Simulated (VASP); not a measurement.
A run of VASP 6.6.1:

File INCAR:

```
PREC = Accurate
ENCUT = 400
EDIFF = 1E-6
ISMEAR = 0
SIGMA = 0.02
LREAL = False
LASPH = True
NELM = 120
ALGO = Normal
ISIF = 2
LWAVE = False
LCHARG = False
GGA = PS
NBANDS = 48
GGA_COMPAT = False
```

The input KPOINTS:

```
regular mesh
0
Gamma
  2 2 2
```

Contents of POSCAR:

```
Si
1.0
    0.0000000000      5.4300000000      5.4300000000
    5.4300000000      0.0000000000      5.4300000000
    5.4300000000      5.4300000000      0.0000000000
Si
17
Direct
    0.0147844383     -0.0028002762     -0.0040085635
    0.1529572744      0.1142865562      0.1130453039
    0.0048764273     -0.0235602210      0.5070762431
    0.1233388582      0.1111769797      0.6253907919
    0.0048574586      0.5083184162     -0.0247878453
    0.1233539595      0.6265979742      0.1099513812
   -0.0224311234      0.4809232044      0.4796976059
    0.1036710866      0.6070270718      0.6057976059
    0.5196750460      0.0231011971      0.0218433702
    0.6473288214      0.1505790976      0.1493824125
    0.4939363720     -0.0027645488      0.5168461326
    0.6109020258      0.1143349908      0.6550966851
    0.4939515654      0.5180476980     -0.0039594843
    0.6109047882      0.6563499079      0.1131003683
    0.4730976059      0.5082686924      0.5070138122
    0.6078255985      0.6266355433      0.6254421731
    0.8046177716      0.3078315838      0.3066290055
```

Potentials or basis: VASP PAW PBE potentials, release 64 (Si).

Run with:

```console
$ cat potpaw_PBE.64/Si/POTCAR > POTCAR
$ mpirun -np 1 vasp_std > vasp.out
```

Hardware: 1 thread of Intel Xeon 8481C (shared host).

Question: Estimate the wall time of this run.

Answer: Run time: 120 s on 1 thread of Intel Xeon 8481C (shared host), peak memory 0.34 GiB. Counts: scf iterations 13, k points 8.
